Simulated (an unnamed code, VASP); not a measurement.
**Two plane-wave programs on P**

```
P
1.0
     1.65491   -5.49863    0.00000
     1.65491    5.49863    0.00000
     0.00000    0.00000    4.54428
P
4
Direct
  0.09551 0.90449 0.08803
  0.59551 0.40449 0.41197
  0.90449 0.09551 0.91197
  0.40449 0.59551 0.58803
```

Alike in both runs: functional r2SCAN; k mesh 6 × 6 × 4; occupations gaussian, width 0.1 eV; no spin polarisation.

The unnamed code relaxed the structure, and its values are those at the end. VASP's run is a single point on that final structure, the one shown.

|  | VASP | unnamed code |
| --- | --- | --- |
| version | VASP 6.6.1 | unnamed code |
| potentials or method | VASP PAW PBE potentials, release 64 (P) | scalar-relativistic, plane waves, PAW |
| plane-wave cutoff (eV) | 520 | 500 |
| valence electrons in the cell | 20 | 20 |

The unnamed code gave:

```
gap on the k mesh at the Fermi level (eV) : 0.27
least direct gap on the mesh (eV)         : 0.27
pressure (GPa)                            : 0.0
rms of the force components (eV/Å)        : 0.006
```

Q: Which values does VASP return?

A: gap on the k mesh at the Fermi level (eV): 0.29; least direct gap on the mesh (eV): 0.29; pressure (GPa): -0.7; rms of the force components (eV/Å): 0.060.

VASP's potentials were made for PBE, not for r2SCAN. With one functional, cell and mesh, what is left measures potentials, basis and numerics.
